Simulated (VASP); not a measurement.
# Zn (P6_3/mmc) in VASP: single point with PBE

Aim: the single point of Zn with PBE.

All numbers are computed with VASP 6.6.1; they aren't measurements. Logs are shortened: lines on timing, memory, paths and dates and some standing lists are left out, and cuts for length are marked.

### 1 The cell of the first run

Symmetry: P6_3/mmc, No. 194, hexagonal system. Conventional cell: a = 2.871 Å, b = 2.871 Å, c = 4.487 Å, α = 90.00°, β = 90.00°, γ = 120.00°. Within 3.7 Å of Zn (site symmetry -6m2) lie 12 Zn at 2.79 to 2.87 Å.

### 2 Single point, PBE

The input, INCAR:

```
SYSTEM = Zn
ALGO     = Normal         ! electronic algorithm
EDIFF    = 1E-6           ! SCF threshold, eV
ENCUT    = 500            ! plane-wave cutoff, eV
GGA      = PE             ! functional
GGA_COMPAT= .False.      
ISIF     = 2              ! what is computed and relaxed
ISMEAR   = -1             ! smearing method
LASPH    = .True.         ! aspherical terms in the spheres
LCHARG   = .False.        ! write CHGCAR
LREAL    = .False.        ! projectors in reciprocal space
LWAVE    = .False.        ! write WAVECAR
NBANDS   = 19             ! bands
NELM     = 120            ! most SCF steps
PREC     = Accurate       ! precision mode
SIGMA    = 0.1            ! smearing width, eV
```

The input, KPOINTS:

```
k-points
0
Gamma
  13 13 8
  0 0 0
```

The input, POSCAR:

```
Zn
1.0
    1.4352710000      2.4859580000      0.0000000000
   -1.4352710000      2.4859580000      0.0000000000
    0.0000000000      0.0000000000      4.4871930000
Zn
2
Direct
    0.3333300000      0.3333400000      0.2500000000
    0.6666600000      0.6666700000      0.7500000000
```

Potentials or basis: VASP PAW PBE potentials, release 64 (Zn).

Started as:

```bash
cat potpaw_PBE.64/Zn/POTCAR > POTCAR
mpirun -np 1 vasp_std > vasp.out
```

OUTCAR:

```text
SYSTEM = Zn
   EDIFF = 1E-6
   ENCUT = 500
   GGA = PE
   ISIF = 2
   ISMEAR = -1
   LASPH = .True.
   LREAL = .False.
   NELM = 120
   PREC = Accurate

 ion  position               nearest neighbor table
   1  0.333  0.333  0.250-   2 2.79   2 2.79   2 2.79   2 2.79   2 2.79   2 2.79
   2  0.667  0.667  0.750-   1 2.79   1 2.79   1 2.79   1 2.79   1 2.79   1 2.79

  LATTYP: Found a hexagonal cell.
 ALAT       =     2.8705382807
 C/A-ratio  =     1.5631886988

  Lattice vectors:

 A1 = (   1.4352710000,  -2.4859580000,   0.0000000000)
 A2 = (   1.4352710000,   2.4859580000,   0.0000000000)
 A3 = (   0.0000000000,   0.0000000000,   4.4871930000)

Analysis of symmetry for initial positions (statically):
=====================================================================
 Subroutine PRICEL returns:
 Original cell was already a primitive cell.

 Routine SETGRP: Setting up the symmetry group for a
 hexagonal supercell.

 Subroutine GETGRP returns: Found  8 space group operations
 (whereof  2 operations were pure point group operations)
 out of a pool of 24 trial point group operations.

The static configuration has the point symmetry C_2 .
 The point group associated with its full space group is D_2h.

Analysis of symmetry for dynamics (positions and initial velocities):
=====================================================================
 Subroutine PRICEL returns:
 Original cell was already a primitive cell.

 Routine SETGRP: Setting up the symmetry group for a
 hexagonal supercell.

 Subroutine GETGRP returns: Found  8 space group operations
 (whereof  2 operations were pure point group operations)
 out of a pool of 24 trial point group operations.

The dynamic configuration has the point symmetry C_2 .
 The point group associated with its full space group is D_2h.

 Subroutine INISYM returns: Found  8 space group operations
 (whereof  2 operations are pure point group operations),
 and found     1 'primitive' translations

----------------------------------------------------------------------------------------

                                     Primitive cell

  volume of cell :      32.0208

  direct lattice vectors                    reciprocal lattice vectors
     1.435271000  2.485958000  0.000000000     0.348366267  0.201129705  0.000000000
    -1.435271000  2.485958000  0.000000000    -0.348366267  0.201129705  0.000000000
     0.000000000  0.000000000  4.487193000     0.000000000  0.000000000  0.222856472

  length of vectors
     2.870538281  2.870538281  4.487193000     0.402258889  0.402258889  0.222856472

  position of ions in fractional coordinates (direct lattice)
     0.333330000  0.333340000  0.250000000
     0.666660000  0.666670000  0.750000000

  ion indices of the primitive-cell ions
   primitive index   ion index
                 1           1
                 2           2

----------------------------------------------------------------------------------------

 KPOINTS: k-points

Automatic generation of k-mesh.
 Grid dimensions read from file:
 generate k-points for:   13   13    8

 Generating k-lattice:

  Cartesian coordinates                     Fractional coordinates (reciprocal lattice)
     0.026797405  0.015471516  0.000000000     0.076923077 -0.000000000  0.000000000
    -0.026797405  0.015471516  0.000000000    -0.000000000  0.076923077  0.000000000
     0.000000000  0.000000000  0.027857059     0.000000000  0.000000000  0.125000000

  Length of vectors
     0.030942991  0.030942991  0.027857059

  Shift w.r.t. Gamma in fractional coordinates (k-lattice)
     0.000000000  0.000000000  0.000000000

 Subroutine IBZKPT returns following result:
 ===========================================

 Found    245 irreducible k-points:

 Following reciprocal coordinates:
            Coordinates               Weight
  0.000000  0.000000  0.000000      1.000000
  0.076923  0.000000  0.000000      4.000000
  0.076923  0.076923  0.000000      2.000000
  0.153846 -0.000000  0.000000      4.000000
  0.153846  0.153846  0.000000      2.000000
  0.230769 -0.000000  0.000000      4.000000
[... 16 lines left out ...]
  0.307692  0.384615  0.000000      4.000000
 -0.076923  0.307692  0.000000      4.000000
 [... further k-points ...]
   k-points           NKPTS =    245   k-points in BZ     NKDIM =    245   number of bands    NBANDS=     19
   number of dos      NEDOS =    301   number of ions     NIONS =      2
   total plane-waves  NPLWV =  20736
   dimension x,y,z NGX =    24 NGY =   24 NGZ =   36
   dimension x,y,z NGXF=    48 NGYF=   48 NGZF=   72
   ions per type =               2
   NGX,Y,Z   is equivalent  to a cutoff of  13.90, 13.90, 13.34 a.u.
   NGXF,Y,Z  is equivalent  to a cutoff of  27.80, 27.80, 26.68 a.u.
 SYSTEM =  Zn
   PREC   = accura    normal or accurate (medium, high low for compatibility)
   ISTART =      0    job   : 0-new  1-cont  2-samecut
   ICHARG =      2    charge: 1-file 2-atom 10-const
   ISPIN  =      1    spin polarized calculation?
   LNONCOLLINEAR =      F non collinear calculations
   LSORBIT =      F    spin-orbit coupling
   LASPH  =      T    aspherical Exc in radial PAW
   ENCUT  =  500.0 eV  36.75 Ry    6.06 a.u.   5.23  5.23  8.18*2*pi/ulx,y,z
   NELM   =    120;   NELMIN=  2; NELMDL= -5     # of ELM steps
   EDIFF  = 0.1E-05   stopping-criterion for ELM
   LREAL  =      F    real-space projection
   EDIFFG = 0.1E-04   stopping-criterion for IOM
   NSW    =      0    number of steps for IOM
   IBRION =     -1    ionic relax: 0-MD 1-quasi-New 2-CG
   NFREE  =      0    steps in history (QN), initial steepest desc. (CG)
   ISIF   =      2    stress and relaxation
   ISYM   =      2    0-nonsym 1-usesym 2-fastsym
   POTIM  = 0.5000    time-step for ionic-motion
   TEBEG  =    0.0;   TEEND  =   0.0 temperature during run
   PSTRESS=    0.0 pullay stress
   NELECT =      24.0000    total number of electrons
   NUPDOWN=      -1.0000    fix difference up-down
   EMIN   =  10.00;   EMAX   =-10.00  energy-range for DOS
   EFERMI =   0.00;   METHOD = LEGACY
   ISMEAR =    -1;   SIGMA  =   0.10  broadening in eV -4-tet -1-fermi 0-gaus
   EFERMI_NEDOS =   21; number of points for ismear=-14 and -15
   IALGO  =     38    algorithm
   IMIX   =      4    mixing-type and parameters
     AMIX     =   0.40;   BMIX     =  1.00
     AMIX_MAG =   1.60;   BMIX_MAG =  1.00
  volume/ion in A,a.u.               =      16.01       108.04
  Fermi-wavevector in a.u.,A,eV,Ry     =   1.487080  2.810174 30.088031  2.211408
  Thomas-Fermi vector in A             =   2.600286
   LORBIT       =      0    0 simple, 1 ext, 2 COOP (PROOUT), +10 PAW based schemes
   GGA     = PE    functional components
   LHFCALC =     F    Hartree Fock is set to
   AEXX    =    0.0000 exact exchange contribution
   IVDW    =     0    specifies the selected vdW correction
   LEPSILON=     F    determine dielectric tensor
   LRPA    =     F    only Hartree local field effects (RPA)
 non-spin polarized calculation
  energy-cutoff  :      500.00
  volume of cell :       32.02
 maximum number of plane-waves:       825
 NGX is ok and might be reduce to    24

 number of electron      24.0000020 magnetization

 Free energy of the ion-electron system (eV)
  ---------------------------------------------------
  ext. energy  EPLUGINS =         0.00000000
  ---------------------------------------------------
  free energy    TOTEN  =        -2.16049432 eV

  energy without entropy =       -2.13680866  energy(sigma->0) =       -2.14865149

 E-fermi :   2.8546     XC(G=0): -11.2985

 val. band max:        2.8390444547   @ k =   0.3077  -0.4615   0.2500
 cond. band min:       2.8713710936   @ k =   0.3846  -0.0000   0.0000
 fundamental gap:      0.0323266389
 Fermi energy:         2.8546142826

 k-point     1 :       0.0000    0.0000    0.0000
  band No.  band energies     occupation
      1      -7.2267      2.00000
      2      -5.4070      2.00000
      3      -4.7528      2.00000
      4      -4.7528      2.00000
      5      -4.7232      2.00000
      6      -4.6627      2.00000
[... 11 lines left out ...]
     18      19.1891      0.00000
     19      20.2702      0.00000

 k-point     2 :       0.0769    0.0000    0.0000
  band No.  band energies     occupation
      1      -7.0794      2.00000
      2      -5.3670      2.00000
      3      -4.8021      2.00000
      4      -4.7237      2.00000
      5      -4.6787      2.00000
      6      -4.6656      2.00000
[... 11 lines left out ...]
     18      20.6563      0.00000
     19      20.9131      0.00000

 k-point     3 :       0.0769    0.0769    0.0000
  band No.  band energies     occupation
      1      -7.0794      2.00000
      2      -5.3670      2.00000
      3      -4.8021      2.00000
      4      -4.7237      2.00000
      5      -4.6787      2.00000
      6      -4.6656      2.00000
[... 11 lines left out ...]
     18      20.6564      0.00000
     19      20.9131      0.00000

 k-point     4 :       0.1538   -0.0000    0.0000
  band No.  band energies     occupation
      1      -6.6497      2.00000
      2      -5.2724      2.00000
      3      -4.8595      2.00000
      4      -4.7118      2.00000
      5      -4.6896      2.00000
      6      -4.6710      2.00000
[... 11 lines left out ...]
     18      18.7330      0.00000
     19      20.2413      0.00000

 k-point     5 :       0.1538    0.1538    0.0000
  band No.  band energies     occupation
      1      -6.6497      2.00000
      2      -5.2724      2.00000
      3      -4.8595      2.00000
      4      -4.7118      2.00000
      5      -4.6896      2.00000
      6      -4.6709      2.00000
[... 11 lines left out ...]
     18      18.7330      0.00000
     19      20.2413      0.00000
[... 334 lines left out ...]
      2      -5.1820      2.00000
      3      -4.9443      2.00000
      4      -4.8499      2.00000
      5      -4.7668      2.00000
      6      -4.6661      2.00000
[... 11 lines left out ...]
     18      16.8991      0.00000
     19      17.6155      0.00000

 k-point    22 :       0.3846    0.0769    0.0000
  band No.  band energies     occupation
      1      -5.2833      2.00000
      2      -5.2292      2.00000
      3      -5.0837      2.00000
      4      -4.8082      2.00000
      5      -4.6708      2.00000
      6      -4.5964      2.00000
[... 11 lines left out ...]
     18      16.3354      0.00000
     19      16.8232      0.00000

 k-point    23 :       0.3077    0.3846    0.0000
  band No.  band energies     occupation
      1      -5.2833      2.00000
      2      -5.2292      2.00000
      3      -5.0837      2.00000
      4      -4.8082      2.00000
      5      -4.6708      2.00000
      6      -4.5964      2.00000
[... 11 lines left out ...]
     18      16.3354      0.00000
     19      16.8231      0.00000

 k-point    24 :      -0.0769    0.3077    0.0000
  band No.  band energies     occupation
      1      -5.2833      2.00000
      2      -5.2292      2.00000
      3      -5.0837      2.00000
      4      -4.8082      2.00000
      5      -4.6708      2.00000
      6      -4.5964      2.00000
[... 11 lines left out ...]
     18      16.3354      0.00000
     19      16.8232      0.00000

 [... further k-points ...]

------------------------ aborting loop because EDIFF is reached ----------------------------------------

  FORCE on cell =-STRESS in cart. coord.  units (eV):
  Direction    XX          YY          ZZ          XY          YZ          ZX
  --------------------------------------------------------------------------------------
  -------------------------------------------------------------------------------------
  Total       -0.7261149     -0.7260723     -0.6839995      0.0000000     -0.0000000      0.0000000
  in kB      -36.3315126    -36.3293828    -34.2242481      0.0000000     -0.0000000      0.0000000
  external PRESSURE =     -35.6283812 kB  Pullay stress =       0.0000000 kB

 VOLUME and BASIS-vectors are now :
 -----------------------------------------------------------------------------
  energy-cutoff  :      500.00
  volume of cell :       32.02
      direct lattice vectors                 reciprocal lattice vectors
     1.435271000  2.485958000  0.000000000     0.348366267  0.201129705  0.000000000
    -1.435271000  2.485958000  0.000000000    -0.348366267  0.201129705  0.000000000
     0.000000000  0.000000000  4.487193000     0.000000000  0.000000000  0.222856472

 POSITION                                       TOTAL-FORCE (eV/Angst)
 -----------------------------------------------------------------------------------
     -0.00001      1.65731      1.12180         0.000000     -0.000009      0.000000
     -0.00001      3.31460      3.36539         0.000000      0.000009      0.000000
 -----------------------------------------------------------------------------------
    total drift:                                0.000000      0.000000     -0.000000

  FREE ENERGIE OF THE ION-ELECTRON SYSTEM (eV)
  ---------------------------------------------------
  free  energy   TOTEN  =        -2.1604943179 eV

  energy  without entropy=       -2.1368086602  energy(sigma->0) =       -2.14865149
```

Run time: 81 s. Hardware: 1 thread of Intel Xeon 8481C, shared host; peak memory 0.24 GiB.

What came out:

- Free energy: -2.1605 eV
- Pressure: -3.6 GPa
- Band gap on the k mesh: zero (bands 12 and 13 overlap by 2.88 eV)

Caveat: the cell stands under tension.

The gap in the log of VASP goes by the Fermi energy; the results here count the filled bands.